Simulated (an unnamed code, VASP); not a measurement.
# One calculation of Al, two programs

Contents of INCAR:

```
SYSTEM = Al
ALGO = Normal
EDIFF = 1E-6
EDIFFG = -0.005
ENCUT = 600
GGA = PE
IBRION = 2
ISIF = 3
ISMEAR = -1
LASPH = .TRUE.
LCHARG = .FALSE.
LREAL = .FALSE.
LWAVE = .FALSE.
NELM = 80
NSW = 60
PREC = Accurate
SIGMA = 0.05
```

KPOINTS

```
k-points
0
G
  10 10 7
  0 0 0
```

The input POSCAR:

```
Al
1.0
    3.7708090469      0.0000000000      0.0000000000
   -1.8854045234      3.2656164274      0.0000000000
    0.0000000000      0.0000000000      5.3545488466
Al
4
Direct
    0.0000000000      0.0000000000      0.0000000000
    0.0000000000      0.0000000000      0.5000000000
    0.3333333333      0.6666666667      0.2500000000
    0.6666666667      0.3333333333      0.7500000000
```

Input for the unnamed code:

```yaml
crystal:
  lattice:
    - [3.7708090469, 0.0, 0.0]
    - [-1.8854045234, 3.2656164274, 0.0]
    - [0.0, 0.0, 5.3545488466]
  atoms:
    - { symbol: Al, position: [0.0, 0.0, 0.0] }
    - { symbol: Al, position: [0.0, 0.0, 0.5] }
    - { symbol: Al, position: [0.3333333333, 0.6666666667, 0.25] }
    - { symbol: Al, position: [0.6666666667, 0.3333333333, 0.75] }
kpoints:
  mp_grid: { grid: [10, 10, 7] }
scf:
  occupations: { method: fermi_dirac, width: 0.05 }
hamiltonian:
  xc: pbe
  pseudopotentials: { kind: paw }
output:
  forces: true
  stress: true
relax:
  f_tol: 0.005
  max_steps: 40
  cell: {}
```

Alike in both runs: task relaxation of cell and atoms; functional PBE; k mesh 10 × 10 × 7; occupations fermi-dirac, width 0.05 eV; no spin polarisation.

```csv
,VASP,unnamed code
version,VASP 6.6.1,unnamed code
potentials or method,"VASP PAW PBE potentials, release 64 (Al)","PAW with the unnamed code's default frozen-core files, scalar-relativistic"
plane-wave cutoff (eV),600,420
valence electrons in the cell,12,12
```

```csv
,VASP,unnamed code,unnamed code less VASP
relaxed volume (Å³/atom),20.07,20.07,+0.001
relaxed cell length with the largest relative difference (Å),5.271,5.272,+0.0007
```

Noted on VASP's run: the volume moved by over 15 %.

Run times:

- unnamed code: 15 s of wall time on 1 thread of an Arm Neoverse V2, started by `dft run input.yaml --threads 1 --pin off --max-ram 3072MiB --backend cpu --events-out ev --progress --plain --runs-dir out`.

Each run was timed once on a shared host, so it is rough. The unnamed code's time covers its whole relaxation, of 9 steps. The unnamed code was a development build.
